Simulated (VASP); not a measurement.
# Cu12H in VASP: single point with PBE

Aim: the single point of Cu12H with PBE.

All numbers are computed with VASP 6.6.1; they aren't measurements. Logs are shortened: lines on timing, memory, paths and dates and some standing lists are left out, and cuts for length are marked.

**1. The cell of the first run**

The cell holds a slab with vacuum, 13 atoms: a = 5.132 Å, b = 5.132 Å, c = 19.028 Å, α = 90.00°, β = 90.00°, γ = 90.00°.

**2. Single point, PBE**

INCAR reads:

```
SYSTEM = Cu12H
ALGO     = Normal         ! electronic algorithm
DIPOL    = 0.5 0.5 0.316
EDIFF    = 1E-7           ! SCF threshold, eV
ENCUT    = 520            ! plane-wave cutoff, eV
GGA      = PE             ! functional
IDIPOL   = 3            
ISIF     = 2              ! what is computed and relaxed
ISMEAR   = 0              ! smearing method
LASPH    = .TRUE.         ! aspherical terms in the spheres
LCHARG   = .TRUE.         ! write CHGCAR
LDIPOL   = .TRUE.       
LELF     = .TRUE.         ! ELF
LREAL    = .FALSE.        ! projectors in reciprocal space
LVACPOTAV= .TRUE.       
LVHAR    = .TRUE.       
LWAVE    = .FALSE.        ! write WAVECAR
NBANDS   = 78             ! bands
NELM     = 100            ! most SCF steps
PREC     = Accurate       ! precision mode
SIGMA    = 0.1            ! smearing width, eV
```

KPOINTS reads:

```
k-points
0
G
  5 5 1
  0 0 0
```

POSCAR reads:

```
Cu12H
1.0
    5.1319544695      0.0000000000      0.0000000000
    0.0000000000      5.1319544695      0.0000000000
    0.0000000000      0.0000000000     19.0279316189
Cu H
12 1
Direct
    0.2500000000      0.2500000000      0.2102172785
    0.2500000000      0.7500000000      0.2102172785
    0.7500000000      0.2500000000      0.2102172785
    0.7500000000      0.7500000000      0.2102172785
    0.0000000000      0.0000000000      0.3029241302
    0.0000000000      0.5000000000      0.3029241302
    0.5000000000      0.0000000000      0.3029241302
    0.5000000000      0.5000000000      0.3029241302
    0.2500000000      0.2500000000      0.3956253244
    0.2500000000      0.7500000000      0.3956253244
    0.7500000000      0.2500000000      0.3956253244
    0.7500000000      0.7500000000      0.3956253244
    0.3333333333      0.3333333333      0.4690855915
```

Potentials or basis: VASP PAW PBE potentials, release 64 (Cu, H).

On the command line:

```sh
> cat potpaw_PBE.64/Cu/POTCAR potpaw_PBE.64/H/POTCAR > POTCAR
> mpirun -np 1 vasp_std > vasp.out
```

OUTCAR:

```text
SYSTEM = Cu12H
   EDIFF = 1E-7
   ENCUT = 520
   GGA = PE
   ISIF = 2
   ISMEAR = 0
   LASPH = .TRUE.
   LREAL = .FALSE.
   NELM = 100
   PREC = Accurate

 ion  position               nearest neighbor table
   1  0.250  0.250  0.210-   5 2.53   6 2.53   7 2.53   8 2.53   2 2.57   3 2.57   2 2.57   3 2.57

   2  0.250  0.750  0.210-   5 2.53   6 2.53   7 2.53   8 2.53   1 2.57   4 2.57   1 2.57   4 2.57

   3  0.750  0.250  0.210-   5 2.53   6 2.53   7 2.53   8 2.53   1 2.57   4 2.57   4 2.57   1 2.57
[... 15 lines left out ...]
  11  0.750  0.250  0.396-   5 2.53   6 2.53   7 2.53   8 2.53   9 2.57  12 2.57  12 2.57   9 2.57

  12  0.750  0.750  0.396-   5 2.53   6 2.53   7 2.53   8 2.53  10 2.57  11 2.57  11 2.57  10 2.57

  13  0.333  0.333  0.469-   9 1.52

  LATTYP: Found a simple tetragonal cell.
 ALAT       =     5.1319544695
 C/A-ratio  =     3.7077358601

  Lattice vectors:

 A1 = (   5.1319544695,   0.0000000000,   0.0000000000)
 A2 = (   0.0000000000,   5.1319544695,   0.0000000000)
 A3 = (   0.0000000000,   0.0000000000,  19.0279316189)

Analysis of symmetry for initial positions (statically):
=====================================================================
 Subroutine PRICEL returns:
 Original cell was already a primitive cell.

 Routine SETGRP: Setting up the symmetry group for a
 simple tetragonal supercell.

 Subroutine GETGRP returns: Found  2 space group operations
 (whereof  2 operations were pure point group operations)
 out of a pool of 16 trial point group operations.

The static configuration has the point symmetry C_1h.

Analysis of symmetry for dynamics (positions and initial velocities):
=====================================================================
 Subroutine PRICEL returns:
 Original cell was already a primitive cell.

 Routine SETGRP: Setting up the symmetry group for a
 simple tetragonal supercell.

 Subroutine GETGRP returns: Found  2 space group operations
 (whereof  2 operations were pure point group operations)
 out of a pool of 16 trial point group operations.

The dynamic configuration has the point symmetry C_1h.

 Subroutine INISYM returns: Found  2 space group operations
 (whereof  2 operations are pure point group operations),
 and found     1 'primitive' translations

----------------------------------------------------------------------------------------

                                     Primitive cell

[... 112 lines left out ...]
   EFERMI_NEDOS =   21; number of points for ismear=-14 and -15
   IALGO  =     38    algorithm
   IMIX   =      4    mixing-type and parameters
     AMIX     =   0.40;   BMIX     =  1.00
     AMIX_MAG =   1.60;   BMIX_MAG =  1.00
  volume/ion in A,a.u.               =      38.55       260.14
  Fermi-wavevector in a.u.,A,eV,Ry     =   1.052058  1.988101 15.059280  1.106826
  Thomas-Fermi vector in A             =   2.187126
   LORBIT       =      0    0 simple, 1 ext, 2 COOP (PROOUT), +10 PAW based schemes
   GGA     = PE    functional components
   LHFCALC =     F    Hartree Fock is set to
   AEXX    =    0.0000 exact exchange contribution
   IVDW    =     0    specifies the selected vdW correction
   LEPSILON=     F    determine dielectric tensor
   LRPA    =     F    only Hartree local field effects (RPA)
 non-spin polarized calculation
 Gauss-broadening in eV      SIGMA  =   0.10
  energy-cutoff  :      520.00
  volume of cell :      501.14
 maximum number of plane-waves:     13595
 NGX is ok and might be reduce to    40

 number of electron     132.9999785 magnetization

 dipolmoment           0.000000      0.000000      0.071897 electrons x Angstroem

 Free energy of the ion-electron system (eV)
  ---------------------------------------------------
  ext. energy  EPLUGINS =         0.00000000
  ---------------------------------------------------
  free energy    TOTEN  =       -43.03588185 eV

  energy without entropy =      -43.01114563  energy(sigma->0) =      -43.02351374

 E-fermi :  -1.2209     XC(G=0):  -4.6566

 val. band max:       -1.2527057175   @ k =   0.0000   0.0000   0.0000
 cond. band min:      -1.2127492227   @ k =   0.0000   0.0000   0.0000
 fundamental gap:      0.0399564949
 Fermi energy:        -1.2208671210

 k-point     1 :       0.0000    0.0000    0.0000
  band No.  band energies     occupation
      1      -9.6173      2.00000
      2      -7.1786      2.00000
      3      -6.0975      2.00000
      4      -6.0740      2.00000
      5      -5.9184      2.00000
      6      -5.8412      2.00000
[... 718 lines left out ...]
     77       4.6225      0.00000
     78       4.6406      0.00000

------------------------ aborting loop because EDIFF is reached ----------------------------------------

  FORCE on cell =-STRESS in cart. coord.  units (eV):
  Direction    XX          YY          ZZ          XY          YZ          ZX
  --------------------------------------------------------------------------------------
  -------------------------------------------------------------------------------------
  Total       -4.3681325     -4.3681325      1.3619787      0.1956676      0.2772170      0.2772165
  in kB      -13.9652661    -13.9652661      4.3543538      0.6255649      0.8862847      0.8862833
  external PRESSURE =      -7.8587261 kB  Pullay stress =       0.0000000 kB

 VOLUME and BASIS-vectors are now :
 -----------------------------------------------------------------------------
  energy-cutoff  :      520.00
  volume of cell :      501.14
      direct lattice vectors                 reciprocal lattice vectors
     5.131954470  0.000000000  0.000000000     0.194857535  0.000000000  0.000000000
     0.000000000  5.131954470  0.000000000     0.000000000  0.194857535  0.000000000
     0.000000000  0.000000000 19.027931619     0.000000000  0.000000000  0.052554320

 POSITION                                       TOTAL-FORCE (eV/Angst)
 -----------------------------------------------------------------------------------
      1.28299      1.28299      4.00000         0.021789      0.021789      0.004211
      1.28299      3.84897      4.00000         0.017137     -0.023464     -0.046413
      3.84897      1.28299      4.00000        -0.023464      0.017137     -0.046413
      3.84897      3.84897      4.00000        -0.018699     -0.018699     -0.088702
      0.00000      0.00000      5.76402         0.076032      0.076032      0.012618
      0.00000      2.56598      5.76402        -0.046367     -0.064655     -0.117156
      2.56598      0.00000      5.76402        -0.064655     -0.046367     -0.117156
      2.56598      2.56598      5.76402         0.043999      0.043999     -0.206520
      1.28299      1.28299      7.52793        -0.069813     -0.069813      0.152924
      1.28299      3.84897      7.52793         0.008053     -0.186912      0.236757
      3.84897      1.28299      7.52793        -0.186912      0.008053      0.236757
      3.84897      3.84897      7.52793         0.041399      0.041399     -0.075293
      1.71065      1.71065      8.92573         0.201501      0.201501      0.054384
 -----------------------------------------------------------------------------------
    total drift:                                0.000024      0.000024      0.001671

  FREE ENERGIE OF THE ION-ELECTRON SYSTEM (eV)
  ---------------------------------------------------
  free  energy   TOTEN  =       -43.0358818496 eV

  energy  without entropy=      -43.0111456254  energy(sigma->0) =      -43.02351374

 vacuum level on the upper side and lower side of the slab         3.827         3.333
```

OSZICAR:

```text
N       E                     dE             d eps       ncg     rms          rms(c)
DAV:   1     0.117172246024E+04    0.11717E+04   -0.55258E+04  1404   0.193E+03
DAV:   2     0.735317921444E+02   -0.10982E+04   -0.10671E+04  1404   0.422E+02
DAV:   3    -0.462787600228E+02   -0.11981E+03   -0.11267E+03  1482   0.196E+02
DAV:   4    -0.525769791925E+02   -0.62982E+01   -0.61643E+01  1632   0.560E+01
[... 24 lines left out ...]
DAV:  29    -0.430358792339E+02   -0.45519E-05   -0.23531E-07   976   0.541E-03    0.543E-04
DAV:  30    -0.430358813605E+02   -0.21266E-05   -0.17551E-07   978   0.415E-03    0.216E-04
DAV:  31    -0.430358816551E+02   -0.29453E-06   -0.50674E-08   974   0.207E-03    0.320E-04
DAV:  32    -0.430358818131E+02   -0.15800E-06   -0.21755E-08   906   0.211E-03    0.186E-04
DAV:  33    -0.430358818496E+02   -0.36525E-07   -0.14115E-08   950   0.113E-03
   1 F= -.43035882E+02 E0= -.43023514E+02  d E =-.247362E-01
```

stdout:

```text
POSCAR found type information on POSCAR CuH
 POSCAR found :  2 types and      13 ions
 scaLAPACK will be used
 LDA part: xc-table for (Slater+PW92), standard interpolation
 POSCAR, INCAR and KPOINTS ok, starting setup
 FFT: planning ... GRIDC
 FFT: planning ... GRID_SOFT
 FFT: planning ... GRID
 WAVECAR not read
 entering main loop
 -----------------------------------------------------------------------------
|                                                                             |
|           W    W    AA    RRRRR   N    N  II  N    N   GGGG   !!!           |
|           W    W   A  A   R    R  NN   N  II  NN   N  G    G  !!!           |
|           W    W  A    A  R    R  N N  N  II  N N  N  G       !!!           |
|           W WW W  AAAAAA  RRRRR   N  N N  II  N  N N  G  GGG   !            |
|           WW  WW  A    A  R   R   N   NN  II  N   NN  G    G                |
|           W    W  A    A  R    R  N    N  II  N    N   GGGG   !!!           |
|                                                                             |
|     Did not find any points to average over, which means that no vacuum     |
|     field-free region was found. Please increase the size of  your cell     |
|     in the dimension of the dipole correction to obtain accurate            |
|     workfunction values.                                                    |
|                                                                             |
 -----------------------------------------------------------------------------
```

Run time: 9.4 min. Hardware: 1 thread of AMD EPYC 9R45 (Zen 5), shared host; peak memory 0.62 GiB.

Results:

```yaml
Free_energy: -43.0359 eV
Largest_force: 0.302 eV/Å
Band_gap_on_the_k_mesh: zero (an odd number of electrons rules out a gap without spin polarisation)
```

Forces in eV/Å, atoms in the order of the input:
```
Cu   0.022  0.022  0.004
Cu   0.017 -0.023 -0.046
Cu  -0.023  0.017 -0.046
Cu  -0.019 -0.019 -0.089
Cu   0.076  0.076  0.013
Cu  -0.046 -0.065 -0.117
Cu  -0.065 -0.046 -0.117
Cu   0.044  0.044 -0.207
Cu  -0.070 -0.070  0.153
Cu   0.008 -0.187  0.237
Cu  -0.187  0.008  0.237
Cu   0.041  0.041 -0.075
H    0.202  0.202  0.054
```

The gap in the log of VASP goes by the Fermi energy; the results here count the filled bands.